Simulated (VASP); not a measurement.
# Si3N4 (Fd-3m) in VASP: single point with PBEsol

Aim: the single point of Si3N4 with PBEsol.

Program: VASP 6.6.1. These are calculated values, not measurements. Logs are shortened: lines on timing, memory, paths and dates and some standing lists are left out, and cuts for length are marked.

## (1) The cell of the first run

The structure is cubic, space group Fd-3m (No. 227). The conventional cell has a = 7.743 Å, b = 7.743 Å, c = 7.743 Å, α = 90.00°, β = 90.00°, γ = 90.00°. Si (site symmetry -3m) has 6 N at 1.88 Å within 2.5 Å. Si (site symmetry -43m) has 4 N at 1.78 Å within 2.4 Å. N (site symmetry 3m) has 4 Si at 1.78 to 1.88 Å within 2.4 Å.

## (2) Single point, PBEsol

INCAR

```
SYSTEM = Si3N4
ALGO = Normal
EDIFF = 1E-6
ENCUT = 600
GGA = PS
GGA_COMPAT = .False.
ISIF = 2
ISMEAR = 0
LASPH = .True.
LCHARG = .False.
LREAL = .False.
LWAVE = .False.
NBANDS = 45
NELM = 120
PREC = Accurate
SIGMA = 0.02
```

KPOINTS

```
k-points
0
Gamma
  4 4 4
  0 0 0
```

POSCAR

```
Si3N4
1.0
    0.0000000000      3.8716277295      3.8716277295
    3.8716277295      0.0000000000      3.8716277295
    3.8716277295      3.8716277295      0.0000000000
Si N
6 8
Direct
    0.6250000000      0.6250000000      0.1250000000
    0.6250000000      0.1250000000      0.6250000000
    0.1250000000      0.6250000000      0.6250000000
    0.6250000000      0.6250000000      0.6250000000
    0.2500000000      0.2500000000      0.2500000000
    0.0000000000      0.0000000000      0.0000000000
    0.8675487573      0.8675487573      0.8675487573
    0.8526462718      0.3824512427      0.3824512427
    0.3824512427      0.3824512427      0.8526462718
    0.3824512427      0.8526462718      0.3824512427
    0.8675487573      0.8675487573      0.3973537282
    0.8675487573      0.3973537282      0.8675487573
    0.3824512427      0.3824512427      0.3824512427
    0.3973537282      0.8675487573      0.8675487573
```

Potentials or basis: VASP PAW PBE potentials, release 64 (Si, N).

On the command line:

```bash
$ cat potpaw_PBE.64/Si/POTCAR potpaw_PBE.64/N/POTCAR > POTCAR
$ mpirun -np 1 vasp_std > vasp.out
```

OUTCAR:

```text
SYSTEM = Si3N4
   EDIFF = 1E-6
   ENCUT = 600
   GGA = PS
   ISIF = 2
   ISMEAR = 0
   LASPH = .True.
   LREAL = .False.
   NELM = 120
   PREC = Accurate

 ion  position               nearest neighbor table
   1  0.625  0.625  0.125-   8 1.88  10 1.88  12 1.88  14 1.88  13 1.88   7 1.88   4 2.74   2 2.74
                             3 2.74   4 2.74   2 2.74   3 2.74
   2  0.625  0.125  0.625-   8 1.88   9 1.88  11 1.88  14 1.88  13 1.88   7 1.88   4 2.74   1 2.74
                             1 2.74   3 2.74   4 2.74   3 2.74
   3  0.125  0.625  0.625-   9 1.88  10 1.88  11 1.88  12 1.88   7 1.88  13 1.88   4 2.74   1 2.74
                             2 2.74   1 2.74   2 2.74   4 2.74
   4  0.625  0.625  0.625-   8 1.88  10 1.88  12 1.88  14 1.88   9 1.88  11 1.88   1 2.74   2 2.74
                             3 2.74   1 2.74   2 2.74   3 2.74
   5  0.250  0.250  0.250-  13 1.78   9 1.78  10 1.78   8 1.78
   6  0.000  0.000  0.000-   7 1.78  11 1.78  12 1.78  14 1.78
   7  0.868  0.868  0.868-   6 1.78   2 1.88   3 1.88   1 1.88
   8  0.853  0.382  0.382-   5 1.78   2 1.88   1 1.88   4 1.88
   9  0.382  0.382  0.853-   5 1.78   3 1.88   2 1.88   4 1.88
  10  0.382  0.853  0.382-   5 1.78   3 1.88   1 1.88   4 1.88
  11  0.868  0.868  0.397-   6 1.78   3 1.88   2 1.88   4 1.88
  12  0.868  0.397  0.868-   6 1.78   3 1.88   1 1.88   4 1.88
  13  0.382  0.382  0.382-   5 1.78   2 1.88   3 1.88   1 1.88
  14  0.397  0.868  0.868-   6 1.78   2 1.88   1 1.88   4 1.88

  LATTYP: Found a face centered cubic cell.
 ALAT       =     7.7432554590

  Lattice vectors:

 A1 = (   0.0000000000,   3.8716277295,   3.8716277295)
 A2 = (   3.8716277295,   0.0000000000,   3.8716277295)
 A3 = (   3.8716277295,   3.8716277295,   0.0000000000)

Analysis of symmetry for initial positions (statically):
=====================================================================
 Subroutine PRICEL returns:
 Original cell was already a primitive cell.

 Routine SETGRP: Setting up the symmetry group for a
 face centered cubic supercell.

 Subroutine GETGRP returns: Found 48 space group operations
 (whereof 24 operations were pure point group operations)
 out of a pool of 48 trial point group operations.

The static configuration has the point symmetry T_d .
 The point group associated with its full space group is O_h .

Analysis of symmetry for dynamics (positions and initial velocities):
=====================================================================
 Subroutine PRICEL returns:
 Original cell was already a primitive cell.

 Routine SETGRP: Setting up the symmetry group for a
 face centered cubic supercell.

 Subroutine GETGRP returns: Found 48 space group operations
 (whereof 24 operations were pure point group operations)
 out of a pool of 48 trial point group operations.

The dynamic configuration has the point symmetry T_d .
 The point group associated with its full space group is O_h .

 Subroutine INISYM returns: Found 48 space group operations
 (whereof 24 operations are pure point group operations),
 and found     1 'primitive' translations

----------------------------------------------------------------------------------------

                                     Primitive cell

  volume of cell :     116.0675

  direct lattice vectors                    reciprocal lattice vectors
     0.000000000  3.871627730  3.871627730    -0.129144648  0.129144648  0.129144648
     3.871627730  0.000000000  3.871627730     0.129144648 -0.129144648  0.129144648
     3.871627730  3.871627730  0.000000000     0.129144648  0.129144648 -0.129144648

  length of vectors
     5.475308444  5.475308444  5.475308444     0.223685092  0.223685092  0.223685092

  position of ions in fractional coordinates (direct lattice)
     0.625000000  0.625000000  0.125000000
     0.625000000  0.125000000  0.625000000
     0.125000000  0.625000000  0.625000000
     0.625000000  0.625000000  0.625000000
     0.250000000  0.250000000  0.250000000
     0.000000000  0.000000000  0.000000000
     0.867548757  0.867548757  0.867548757
     0.852646272  0.382451243  0.382451243
     0.382451243  0.382451243  0.852646272
     0.382451243  0.852646272  0.382451243
     0.867548757  0.867548757  0.397353728
     0.867548757  0.397353728  0.867548757
[... 32 lines left out ...]
     0.032286162 -0.032286162  0.032286162     0.000000000  0.250000000  0.000000000
     0.032286162  0.032286162 -0.032286162     0.000000000  0.000000000  0.250000000

  Length of vectors
     0.055921273  0.055921273  0.055921273

  Shift w.r.t. Gamma in fractional coordinates (k-lattice)
     0.000000000  0.000000000  0.000000000

 Subroutine IBZKPT returns following result:
 ===========================================

 Found      8 irreducible k-points:

 Following reciprocal coordinates:
            Coordinates               Weight
  0.000000  0.000000  0.000000      1.000000
  0.250000  0.000000  0.000000      8.000000
  0.500000  0.000000  0.000000      4.000000
  0.250000  0.250000  0.000000      6.000000
  0.500000  0.250000  0.000000     24.000000
 -0.250000  0.250000  0.000000     12.000000
  0.500000  0.500000  0.000000      3.000000
 -0.250000  0.500000  0.250000      6.000000
   k-points           NKPTS =      8   k-points in BZ     NKDIM =      8   number of bands    NBANDS=     45
   number of dos      NEDOS =    301   number of ions     NIONS =     14
   total plane-waves  NPLWV = 110592
   dimension x,y,z NGX =    48 NGY =   48 NGZ =   48
   dimension x,y,z NGXF=    96 NGYF=   96 NGZF=   96
   ions per type =               6   8
   NGX,Y,Z   is equivalent  to a cutoff of  14.57, 14.57, 14.57 a.u.
   NGXF,Y,Z  is equivalent  to a cutoff of  29.15, 29.15, 29.15 a.u.
 SYSTEM =  Si3N4
   PREC   = accura    normal or accurate (medium, high low for compatibility)
   ISTART =      0    job   : 0-new  1-cont  2-samecut
   ICHARG =      2    charge: 1-file 2-atom 10-const
   ISPIN  =      1    spin polarized calculation?
   LNONCOLLINEAR =      F non collinear calculations
   LSORBIT =      F    spin-orbit coupling
   LASPH  =      T    aspherical Exc in radial PAW
   ENCUT  =  600.0 eV  44.10 Ry    6.64 a.u.  10.94 10.94 10.94*2*pi/ulx,y,z
   NELM   =    120;   NELMIN=  2; NELMDL= -5     # of ELM steps
   EDIFF  = 0.1E-05   stopping-criterion for ELM
   LREAL  =      F    real-space projection
   EDIFFG = 0.1E-04   stopping-criterion for IOM
   NSW    =      0    number of steps for IOM
   IBRION =     -1    ionic relax: 0-MD 1-quasi-New 2-CG
   NFREE  =      0    steps in history (QN), initial steepest desc. (CG)
   ISIF   =      2    stress and relaxation
   ISYM   =      2    0-nonsym 1-usesym 2-fastsym
   POTIM  = 0.5000    time-step for ionic-motion
   TEBEG  =    0.0;   TEEND  =   0.0 temperature during run
   PSTRESS=    0.0 pullay stress
   NELECT =      64.0000    total number of electrons
   NUPDOWN=      -1.0000    fix difference up-down
   EMIN   =  10.00;   EMAX   =-10.00  energy-range for DOS
   EFERMI =   0.00;   METHOD = LEGACY
   ISMEAR =     0;   SIGMA  =   0.02  broadening in eV -4-tet -1-fermi 0-gaus
   EFERMI_NEDOS =   21; number of points for ismear=-14 and -15
   IALGO  =     38    algorithm
   IMIX   =      4    mixing-type and parameters
     AMIX     =   0.40;   BMIX     =  1.00
     AMIX_MAG =   1.60;   BMIX_MAG =  1.00
  volume/ion in A,a.u.               =       8.29        55.95
  Fermi-wavevector in a.u.,A,eV,Ry     =   1.342449  2.536861 24.520014  1.802170
  Thomas-Fermi vector in A             =   2.470602
   LORBIT       =      0    0 simple, 1 ext, 2 COOP (PROOUT), +10 PAW based schemes
   GGA     = PS    functional components
   LHFCALC =     F    Hartree Fock is set to
   AEXX    =    0.0000 exact exchange contribution
   IVDW    =     0    specifies the selected vdW correction
   LEPSILON=     F    determine dielectric tensor
   LRPA    =     F    only Hartree local field effects (RPA)
 non-spin polarized calculation
 Gauss-broadening in eV      SIGMA  =   0.02
  energy-cutoff  :      600.00
  volume of cell :      116.07
 maximum number of plane-waves:      3895
 NGX is ok and might be reduce to    48

 number of electron      64.0000000 magnetization

 Free energy of the ion-electron system (eV)
  ---------------------------------------------------
  ext. energy  EPLUGINS =         0.00000000
  ---------------------------------------------------
  free energy    TOTEN  =      -119.30103050 eV

  energy without entropy =     -119.30103050  energy(sigma->0) =     -119.30103050

 E-fermi :   9.3977     XC(G=0): -12.4854

 val. band max:        9.2271259066   @ k =  -0.2500   0.2500   0.0000
 cond. band min:      12.5413543944   @ k =   0.0000   0.0000   0.0000
 fundamental gap:      3.3142284878
 Fermi energy:         9.3976574923

 k-point     1 :       0.0000    0.0000    0.0000
  band No.  band energies     occupation
      1      -9.6889      2.00000
      2      -6.3129      2.00000
      3      -5.3650      2.00000
      4      -5.3650      2.00000
      5      -5.3650      2.00000
      6      -4.3590      2.00000
[... 365 lines left out ...]
     43      19.2524      0.00000
     44      19.2524      0.00000
 [bands above 44 left out]

------------------------ aborting loop because EDIFF is reached ----------------------------------------

  FORCE on cell =-STRESS in cart. coord.  units (eV):
  Direction    XX          YY          ZZ          XY          YZ          ZX
  --------------------------------------------------------------------------------------
  -------------------------------------------------------------------------------------
  Total        0.1676796      0.1676796      0.1676796      0.0000000      0.0000000     -0.0000000
  in kB        2.3146221      2.3146221      2.3146221      0.0000000      0.0000000     -0.0000000
  external PRESSURE =       2.3146221 kB  Pullay stress =       0.0000000 kB

 VOLUME and BASIS-vectors are now :
 -----------------------------------------------------------------------------
  energy-cutoff  :      600.00
  volume of cell :      116.07
      direct lattice vectors                 reciprocal lattice vectors
     0.000000000  3.871627730  3.871627730    -0.129144648  0.129144648  0.129144648
     3.871627730  0.000000000  3.871627730     0.129144648 -0.129144648  0.129144648
     3.871627730  3.871627730  0.000000000     0.129144648  0.129144648 -0.129144648

 POSITION                                       TOTAL-FORCE (eV/Angst)
 -----------------------------------------------------------------------------------
      2.90372      2.90372      4.83953        -0.000000     -0.000000     -0.000000
      2.90372      4.83953      2.90372        -0.000000     -0.000000     -0.000000
      4.83953      2.90372      2.90372        -0.000000     -0.000000     -0.000000
      4.83953      4.83953      4.83953         0.000000     -0.000000     -0.000000
      1.93581      1.93581      1.93581         0.000000     -0.000000     -0.000000
      0.00000      0.00000      0.00000        -0.000000     -0.000000     -0.000000
      6.71765      6.71765      6.71765         0.005281      0.005281      0.005281
      2.96142      4.78184      4.78184        -0.005281      0.005281      0.005281
      4.78184      4.78184      2.96142         0.005281      0.005281     -0.005281
      4.78184      2.96142      4.78184         0.005281     -0.005281      0.005281
      4.89723      4.89723      6.71765        -0.005281     -0.005281      0.005281
      4.89723      6.71765      4.89723        -0.005281      0.005281     -0.005281
      2.96142      2.96142      2.96142        -0.005281     -0.005281     -0.005281
      6.71765      4.89723      4.89723         0.005281     -0.005281     -0.005281
 -----------------------------------------------------------------------------------
    total drift:                                0.000000      0.000000      0.000000

  FREE ENERGIE OF THE ION-ELECTRON SYSTEM (eV)
  ---------------------------------------------------
  free  energy   TOTEN  =      -119.3010304952 eV

  energy  without entropy=     -119.3010304952  energy(sigma->0) =     -119.30103050
```

Wall time 1.9 min (1 thread of AMD EPYC (Zen 3), shared host); peak memory 0.28 GiB.

Results:

* Free energy: -119.3010 eV
* Pressure: 0.2 GPa
* Largest force: 0.009 eV/Å
* Band gap on the k mesh: 3.31 eV

Forces on the atoms (eV/Å):
```
Si   0.000  0.000  0.000
Si   0.000  0.000  0.000
Si   0.000  0.000  0.000
Si   0.000  0.000  0.000
Si   0.000  0.000  0.000
Si   0.000  0.000  0.000
N    0.005  0.005  0.005
N   -0.005  0.005  0.005
N    0.005  0.005 -0.005
N    0.005 -0.005  0.005
N   -0.005 -0.005  0.005
N   -0.005  0.005 -0.005
N   -0.005 -0.005 -0.005
N    0.005 -0.005 -0.005
```

Caveat: the PAW data sets were made with another functional, which shifts forces and pressure a little.
